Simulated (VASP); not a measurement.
# Si2Ni (Fm-3m) in VASP: single point with PBEsol

Aim: the single point of Si2Ni with PBEsol.

Everything below comes from runs of VASP 6.6.1. Logs are shortened: lines on timing, memory, paths and dates and some standing lists are left out, and cuts for length are marked.

## (1) The cell of the first run

It takes space group Fm-3m (No. 225, cubic). The conventional cell has a = 5.406 Å, b = 5.406 Å, c = 5.406 Å, α = 90.00°, β = 90.00°, γ = 90.00°. Within 3.1 Å of Si (site symmetry -43m) lie 4 Ni at 2.34 Å and 6 Si at 2.70 Å. Ni (site symmetry m-3m) has 8 Si at 2.34 Å within 3.1 Å.

## (2) Single point, PBEsol, collinear spin, ferromagnetic start

File INCAR:

```
PREC = Accurate
ENCUT = 600
EDIFF = 1E-6
ISMEAR = -1
SIGMA = 0.1
LREAL = False
LASPH = True
NELM = 200
ALGO = Normal
ISIF = 2
LWAVE = False
LCHARG = False
ISPIN = 2
MAGMOM = 0 0 2
LORBIT = 11
LMAXMIX = 4
GGA = PS
NBANDS = 20
GGA_COMPAT = False
```

File KPOINTS:

```
regular mesh
0
Gamma
  9 9 9
```

File POSCAR:

```
Si2Ni
1.0
    0.0000000000      2.7030000000      2.7030000000
    2.7030000000      0.0000000000      2.7030000000
    2.7030000000      2.7030000000      0.0000000000
Si Ni
2 1
Direct
    0.2500000000      0.2500000000      0.2500000000
    0.7500000000      0.7500000000      0.7500000000
    0.0000000000      0.0000000000      0.0000000000
```

Potentials or basis: VASP PAW PBE potentials, release 64 (Si, Ni).

Command:

```console
$ cat potpaw_PBE.64/Si/POTCAR potpaw_PBE.64/Ni/POTCAR > POTCAR
$ mpirun -np 1 vasp_std > vasp.out
```

OUTCAR:

```text
PREC = Accurate
   ENCUT = 600
   EDIFF = 1E-6
   ISMEAR = -1
   LREAL = False
   LASPH = True
   NELM = 200
   ISIF = 2
   ISPIN = 2
   LORBIT = 11
   GGA = PS

 ion  position               nearest neighbor table
   1  0.250  0.250  0.250-   3 2.34   3 2.34   3 2.34   3 2.34   2 2.70   2 2.70   2 2.70   2 2.70
                             2 2.70   2 2.70
   2  0.750  0.750  0.750-   3 2.34   3 2.34   3 2.34   3 2.34   1 2.70   1 2.70   1 2.70   1 2.70
                             1 2.70   1 2.70
   3  0.000  0.000  0.000-   2 2.34   1 2.34   2 2.34   1 2.34   2 2.34   2 2.34   1 2.34   1 2.34

  LATTYP: Found a face centered cubic cell.
 ALAT       =     5.4060000000

  Lattice vectors:

 A1 = (   0.0000000000,   2.7030000000,   2.7030000000)
 A2 = (   2.7030000000,   0.0000000000,   2.7030000000)
 A3 = (   2.7030000000,   2.7030000000,   0.0000000000)

Analysis of symmetry for initial positions (statically):
=====================================================================
 Subroutine PRICEL returns:
 Original cell was already a primitive cell.

 Routine SETGRP: Setting up the symmetry group for a
 face centered cubic supercell.

 Subroutine GETGRP returns: Found 48 space group operations
 (whereof 48 operations were pure point group operations)
 out of a pool of 48 trial point group operations.

The static configuration has the point symmetry O_h .

Analysis of symmetry for dynamics (positions and initial velocities):
=====================================================================
 Subroutine PRICEL returns:
 Original cell was already a primitive cell.

 Routine SETGRP: Setting up the symmetry group for a
 face centered cubic supercell.

 Subroutine GETGRP returns: Found 48 space group operations
 (whereof 48 operations were pure point group operations)
 out of a pool of 48 trial point group operations.

The dynamic configuration has the point symmetry O_h .

Analysis of structural, dynamic, and magnetic symmetry:
=====================================================================
 Subroutine PRICEL returns:
 Original cell was already a primitive cell.

 Routine SETGRP: Setting up the symmetry group for a
 face centered cubic supercell.

 Subroutine GETGRP returns: Found 48 space group operations
 (whereof 48 operations were pure point group operations)
 out of a pool of 48 trial point group operations.

The overall configuration has the point symmetry O_h .

 Subroutine INISYM returns: Found 48 space group operations
 (whereof 48 operations are pure point group operations),
 and found     1 'primitive' translations

----------------------------------------------------------------------------------------

                                     Primitive cell

  volume of cell :      39.4974

  direct lattice vectors                    reciprocal lattice vectors
     0.000000000  2.703000000  2.703000000    -0.184979652  0.184979652  0.184979652
     2.703000000  0.000000000  2.703000000     0.184979652 -0.184979652  0.184979652
     2.703000000  2.703000000  0.000000000     0.184979652  0.184979652 -0.184979652

  length of vectors
     3.822619259  3.822619259  3.822619259     0.320394156  0.320394156  0.320394156

  position of ions in fractional coordinates (direct lattice)
     0.250000000  0.250000000  0.250000000
     0.750000000  0.750000000  0.750000000
     0.000000000  0.000000000  0.000000000

  ion indices of the primitive-cell ions
   primitive index   ion index
                 1           1
                 2           2
                 3           3

----------------------------------------------------------------------------------------

 KPOINTS: regular mesh

Automatic generation of k-mesh.
 Grid dimensions read from file:
 generate k-points for:    9    9    9

 Generating k-lattice:

  Cartesian coordinates                     Fractional coordinates (reciprocal lattice)
    -0.020553295  0.020553295  0.020553295     0.111111111  0.000000000  0.000000000
     0.020553295 -0.020553295  0.020553295     0.000000000  0.111111111  0.000000000
     0.020553295  0.020553295 -0.020553295     0.000000000  0.000000000  0.111111111

  Length of vectors
     0.035599351  0.035599351  0.035599351

  Shift w.r.t. Gamma in fractional coordinates (k-lattice)
     0.000000000  0.000000000  0.000000000

 Subroutine IBZKPT returns following result:
 ===========================================

 Found     35 irreducible k-points:

 Following reciprocal coordinates:
            Coordinates               Weight
  0.000000  0.000000  0.000000      1.000000
  0.111111  0.000000  0.000000      8.000000
  0.222222  0.000000  0.000000      8.000000
  0.333333  0.000000  0.000000      8.000000
  0.444444  0.000000  0.000000      8.000000
  0.111111  0.111111  0.000000      6.000000
[... 16 lines left out ...]
 -0.333333  0.333333  0.000000     12.000000
  0.444444  0.444444  0.000000      6.000000
 [... further k-points ...]
   k-points           NKPTS =     35   k-points in BZ     NKDIM =     35   number of bands    NBANDS=     20
   number of dos      NEDOS =    301   number of ions     NIONS =      3
   total plane-waves  NPLWV =  32768
   dimension x,y,z NGX =    32 NGY =   32 NGZ =   32
   dimension x,y,z NGXF=    64 NGYF=   64 NGZF=   64
   ions per type =               2   1
   NGX,Y,Z   is equivalent  to a cutoff of  13.92, 13.92, 13.92 a.u.
   NGXF,Y,Z  is equivalent  to a cutoff of  27.83, 27.83, 27.83 a.u.
 SYSTEM =  unknown system
   PREC   = accura    normal or accurate (medium, high low for compatibility)
   ISTART =      0    job   : 0-new  1-cont  2-samecut
   ICHARG =      2    charge: 1-file 2-atom 10-const
   ISPIN  =      2    spin polarized calculation?
   LNONCOLLINEAR =      F non collinear calculations
   LSORBIT =      F    spin-orbit coupling
   LASPH  =      T    aspherical Exc in radial PAW
   ENCUT  =  600.0 eV  44.10 Ry    6.64 a.u.   7.63  7.63  7.63*2*pi/ulx,y,z
   NELM   =    200;   NELMIN=  2; NELMDL= -5     # of ELM steps
   EDIFF  = 0.1E-05   stopping-criterion for ELM
   LREAL  =      F    real-space projection
   EDIFFG = 0.1E-04   stopping-criterion for IOM
   NSW    =      0    number of steps for IOM
   IBRION =     -1    ionic relax: 0-MD 1-quasi-New 2-CG
   NFREE  =      0    steps in history (QN), initial steepest desc. (CG)
   ISIF   =      2    stress and relaxation
   ISYM   =      2    0-nonsym 1-usesym 2-fastsym
   POTIM  = 0.5000    time-step for ionic-motion
   TEBEG  =    0.0;   TEEND  =   0.0 temperature during run
   PSTRESS=    0.0 pullay stress
   NELECT =      18.0000    total number of electrons
   NUPDOWN=      -1.0000    fix difference up-down
   EMIN   =  10.00;   EMAX   =-10.00  energy-range for DOS
   EFERMI =   0.00;   METHOD = LEGACY
   ISMEAR =    -1;   SIGMA  =   0.10  broadening in eV -4-tet -1-fermi 0-gaus
   EFERMI_NEDOS =   21; number of points for ismear=-14 and -15
   IALGO  =     38    algorithm
   IMIX   =      4    mixing-type and parameters
     AMIX     =   0.40;   BMIX     =  1.00
     AMIX_MAG =   1.60;   BMIX_MAG =  1.00
  volume/ion in A,a.u.               =      13.17        88.85
  Fermi-wavevector in a.u.,A,eV,Ry     =   1.259823  2.380721 21.594550  1.587155
  Thomas-Fermi vector in A             =   2.393364
   LORBIT       =     11    0 simple, 1 ext, 2 COOP (PROOUT), +10 PAW based schemes
   GGA     = PS    functional components
   LHFCALC =     F    Hartree Fock is set to
   AEXX    =    0.0000 exact exchange contribution
   IVDW    =     0    specifies the selected vdW correction
   LEPSILON=     F    determine dielectric tensor
   LRPA    =     F    only Hartree local field effects (RPA)
 spin polarized calculation
  energy-cutoff  :      600.00
  volume of cell :       39.50
 maximum number of plane-waves:      1363
   NGX = 15   NGY = 15   NGZ = 15

 number of electron      18.0000004 magnetization       0.0004286

 number of electron      18.0000004 magnetization      -0.0003526

 Free energy of the ion-electron system (eV)
  ---------------------------------------------------
  ext. energy  EPLUGINS =         0.00000000
  ---------------------------------------------------
  free energy    TOTEN  =       -18.99575711 eV

  energy without entropy =      -18.96500139  energy(sigma->0) =      -18.98037925

 E-fermi :  10.3602     XC(G=0): -11.6988

 val. band max:       10.3218005479   @ k =   0.3333   0.2222   0.0000
 cond. band min:      10.4303870960   @ k =   0.1111   0.1111   0.0000
 fundamental gap:      0.1085865481
 Fermi energy:        10.3601875946

 spin component 1

 k-point     1 :       0.0000    0.0000    0.0000
  band No.  band energies     occupation
      1      -3.4915      1.00000
      2       5.1455      1.00000
      3       5.1455      1.00000
      4       5.1455      1.00000
      5       6.8407      1.00000
      6       6.8407      1.00000
[... 12 lines left out ...]
     19      19.3310      0.00000
[... 513 lines left out ...]
      4       5.7583      1.00000
      5       5.7583      1.00000
      6       6.8795      1.00000
[... 12 lines left out ...]
     19      24.1241      0.00000
     20      24.1241      0.00000

 [... further k-points ...]

 spin component 2

 k-point     1 :       0.0000    0.0000    0.0000
  band No.  band energies     occupation
      1      -3.4916      1.00000
      2       5.1455      1.00000
      3       5.1455      1.00000
      4       5.1455      1.00000
      5       6.8412      1.00000
      6       6.8412      1.00000
[... 12 lines left out ...]
     19      19.3309      0.00000
[... 513 lines left out ...]
      4       5.7582      1.00000
      5       5.7582      1.00000
      6       6.8794      1.00000
[... 12 lines left out ...]
     19      24.1240      0.00000
     20      24.1240      0.00000

 [... further k-points ...]

------------------------ aborting loop because EDIFF is reached ----------------------------------------

  FORCE on cell =-STRESS in cart. coord.  units (eV):
  Direction    XX          YY          ZZ          XY          YZ          ZX
  --------------------------------------------------------------------------------------
  -------------------------------------------------------------------------------------
  Total       -0.2272492     -0.2272492     -0.2272492     -0.0000000     -0.0000000      0.0000000
  in kB       -9.2181701     -9.2181701     -9.2181701     -0.0000000     -0.0000000      0.0000000
  external PRESSURE =      -9.2181701 kB  Pullay stress =       0.0000000 kB

 VOLUME and BASIS-vectors are now :
 -----------------------------------------------------------------------------
  energy-cutoff  :      600.00
  volume of cell :       39.50
      direct lattice vectors                 reciprocal lattice vectors
     0.000000000  2.703000000  2.703000000    -0.184979652  0.184979652  0.184979652
     2.703000000  0.000000000  2.703000000     0.184979652 -0.184979652  0.184979652
     2.703000000  2.703000000  0.000000000     0.184979652  0.184979652 -0.184979652

 POSITION                                       TOTAL-FORCE (eV/Angst)
 -----------------------------------------------------------------------------------
      1.35150      1.35150      1.35150         0.000000      0.000000     -0.000000
      4.05450      4.05450      4.05450         0.000000      0.000000      0.000000
      0.00000      0.00000      0.00000        -0.000000     -0.000000     -0.000000
 -----------------------------------------------------------------------------------
    total drift:                                0.000000     -0.000000      0.000000

  FREE ENERGIE OF THE ION-ELECTRON SYSTEM (eV)
  ---------------------------------------------------
  free  energy   TOTEN  =       -18.9957571145 eV

  energy  without entropy=      -18.9650013922  energy(sigma->0) =      -18.98037925

 total charge

# of ion       s       p       d       tot
------------------------------------------
    1        0.743   0.841   0.000   1.584
    2        0.743   0.841   0.000   1.584
    3        0.566   0.803   8.458   9.827
--------------------------------------------------
tot          2.052   2.485   8.458  12.995

 magnetization (x)

# of ion       s       p       d       tot
------------------------------------------
    1       -0.000  -0.000   0.000  -0.000
    2       -0.000  -0.000   0.000  -0.000
    3       -0.000   0.000   0.000   0.000
--------------------------------------------------
tot         -0.000  -0.000   0.000  -0.000
```

Wall time 2.2 min (1 thread of Intel Xeon 8481C, shared host); peak memory 0.23 GiB.

Results:

- Free energy: -18.9958 eV
- Pressure: -0.9 GPa
- Band gap on the k mesh: zero (filled and empty bands overlap)
- Net moment: 0.00 μB per cell
- Valence electrons inside the program's atomic spheres: Si 1.58; Ni 9.83

Caveat: the moments typed at the start vanished in this run; the PAW data sets were made with another functional, which shifts forces and pressure a little.

The gap in the log of VASP goes by the Fermi energy; the results here count the filled bands.